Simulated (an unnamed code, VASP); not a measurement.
## One calculation of CaH4Cl2O2, two programs

Contents of INCAR:

```
  PREC = Accurate
  ENCUT = 520
  EDIFF = 1E-8
  ISMEAR = -1
  SIGMA = 0.02
  LREAL = Auto
  LASPH = True
  NELM = 100
  ALGO = Normal
  ISIF = 2
  LWAVE = False
  LCHARG = False
  LEFG = True
  NBANDS = 104
```

File KPOINTS:

```
regular mesh
0
Gamma
  4 3 2
```

File POSCAR:

```
CaH4Cl2O2
1.0
    5.8985510000      0.0000000000      0.0000000000
    0.0000000000      7.6007210000      0.0000000000
    0.0000000000      0.0000000000     12.1259360000
Ca H Cl O
4 16 8 8
Direct
    0.0000000000      0.7824050000      0.7500000000
    0.5000000000      0.7175950000      0.2500000000
    0.0000000000      0.2175950000      0.2500000000
    0.5000000000      0.2824050000      0.7500000000
    0.4012890000      0.7152990000      0.6032790000
    0.0987110000      0.7847010000      0.1032790000
    0.9012890000      0.7847010000      0.3967210000
    0.5987110000      0.7152990000      0.8967210000
    0.5987110000      0.2847010000      0.3967210000
    0.9012890000      0.2152990000      0.8967210000
    0.0987110000      0.2152990000      0.6032790000
    0.4012890000      0.2847010000      0.1032790000
    0.2547180000      0.8509550000      0.5355090000
    0.2452820000      0.6490450000      0.0355090000
    0.7547180000      0.6490450000      0.4644910000
    0.7452820000      0.8509550000      0.9644910000
    0.7452820000      0.1490450000      0.4644910000
    0.7547180000      0.3509550000      0.9644910000
    0.2452820000      0.3509550000      0.5355090000
    0.2547180000      0.1490450000      0.0355090000
    0.7189630000      0.5510760000      0.6351440000
    0.7810370000      0.9489240000      0.1351440000
    0.2189630000      0.9489240000      0.3648560000
    0.2810370000      0.5510760000      0.8648560000
    0.2810370000      0.4489240000      0.3648560000
    0.2189630000      0.0510760000      0.8648560000
    0.7810370000      0.0510760000      0.6351440000
    0.7189630000      0.4489240000      0.1351440000
    0.2619830000      0.7865490000      0.6055220000
    0.2380170000      0.7134510000      0.1055220000
    0.7619830000      0.7134510000      0.3944780000
    0.7380170000      0.7865490000      0.8944780000
    0.7380170000      0.2134510000      0.3944780000
    0.7619830000      0.2865490000      0.8944780000
    0.2380170000      0.2865490000      0.6055220000
    0.2619830000      0.2134510000      0.1055220000
```

Input for the unnamed code:

```yaml
crystal:
  lattice:
    - [5.898551, 0.0, 0.0]
    - [0.0, 7.600721, 0.0]
    - [0.0, 0.0, 12.125936]
  atoms:
    - { symbol: Ca, position: [0.0, 0.782405, 0.75] }
    - { symbol: Ca, position: [0.5, 0.717595, 0.25] }
    - { symbol: Ca, position: [0.0, 0.217595, 0.25] }
    - { symbol: Ca, position: [0.5, 0.282405, 0.75] }
    - { symbol: H, position: [0.401289, 0.715299, 0.603279] }
    - { symbol: H, position: [0.098711, 0.784701, 0.103279] }
    - { symbol: H, position: [0.901289, 0.784701, 0.396721] }
    - { symbol: H, position: [0.598711, 0.715299, 0.896721] }
    - { symbol: H, position: [0.598711, 0.284701, 0.396721] }
    - { symbol: H, position: [0.901289, 0.215299, 0.896721] }
    - { symbol: H, position: [0.098711, 0.215299, 0.603279] }
    - { symbol: H, position: [0.401289, 0.284701, 0.103279] }
    - { symbol: H, position: [0.254718, 0.850955, 0.535509] }
    - { symbol: H, position: [0.245282, 0.649045, 0.035509] }
    - { symbol: H, position: [0.754718, 0.649045, 0.464491] }
    - { symbol: H, position: [0.745282, 0.850955, 0.964491] }
    - { symbol: H, position: [0.745282, 0.149045, 0.464491] }
    - { symbol: H, position: [0.754718, 0.350955, 0.964491] }
    - { symbol: H, position: [0.245282, 0.350955, 0.535509] }
    - { symbol: H, position: [0.254718, 0.149045, 0.035509] }
    - { symbol: Cl, position: [0.718963, 0.551076, 0.635144] }
    - { symbol: Cl, position: [0.781037, 0.948924, 0.135144] }
    - { symbol: Cl, position: [0.218963, 0.948924, 0.364856] }
    - { symbol: Cl, position: [0.281037, 0.551076, 0.864856] }
    - { symbol: Cl, position: [0.281037, 0.448924, 0.364856] }
    - { symbol: Cl, position: [0.218963, 0.051076, 0.864856] }
    - { symbol: Cl, position: [0.781037, 0.051076, 0.635144] }
    - { symbol: Cl, position: [0.718963, 0.448924, 0.135144] }
    - { symbol: O, position: [0.261983, 0.786549, 0.605522] }
    - { symbol: O, position: [0.238017, 0.713451, 0.105522] }
    - { symbol: O, position: [0.761983, 0.713451, 0.394478] }
    - { symbol: O, position: [0.738017, 0.786549, 0.894478] }
    - { symbol: O, position: [0.738017, 0.213451, 0.394478] }
    - { symbol: O, position: [0.761983, 0.286549, 0.894478] }
    - { symbol: O, position: [0.238017, 0.286549, 0.605522] }
    - { symbol: O, position: [0.261983, 0.213451, 0.105522] }
kpoints:
  mp_grid: { grid: [4, 3, 2] }
scf:
  occupations: { method: fermi_dirac, width: 0.02 }
hamiltonian:
  xc: lda
  pseudopotentials: { kind: paw }
output:
  forces: true
  stress: true
  populations: true
  efg:
    quadrupole_moments_barn: { Ca: -0.0408, H: 0.00285783, Cl: -0.08112, O: -0.02558 }
    contact_densities: true
  write_density: true
  write_potential: true
  elf: true
  volumetric_format: npy
```

Alike in both runs: task electric field gradients; functional LDA; k mesh 4 × 3 × 2; occupations fermi-dirac, width 0.02 eV; no spin polarisation.

|  | VASP | unnamed code |
| --- | --- | --- |
| version | VASP 6.6.1 | unnamed code |
| potentials or method | VASP PAW LDA potentials, release 64 (Ca_sv, H, Cl, O) | plane-wave PAW, scalar-relativistic |
| plane-wave cutoff (eV) | 520 | 420 |
| valence electrons in the cell | 160 | 160 |

The unnamed code gave:

* gap on the k mesh at the Fermi level (eV): 4.90
* pressure (GPa): -2.9
* traceless stress, the component that is largest in VASP (GPa): 0.38
* rms of the force components (eV/Å): 0.210
* size of Vzz on the site where it differs most (V/Å²): 33.1

Estimate VASP's values.

gap on the k mesh at the Fermi level (eV): 4.90; pressure (GPa): -2.8; traceless stress, the component that is largest in VASP (GPa): 0.35; rms of the force components (eV/Å): 0.271; size of Vzz on the site where it differs most (V/Å²): 35.9.

LDA's correlation is that of Perdew and Zunger in VASP and of Perdew and Wang (1992) in the unnamed code. Atom by atom the forces differ by 0.071 eV/Å (rms over components).

How long it took:

- unnamed code: 160 s of wall time on 1 thread of an Arm Neoverse N1, started by `dft run input.yaml --threads 1 --pin off --max-ram 2560MiB --backend cpu --events-out ev --progress --plain --runs-dir out`.

Each run was timed once on a host shared with other jobs, which can slow it. A time includes anything else that the run computed. The unnamed code was a development build. These times show the scale of the cost.
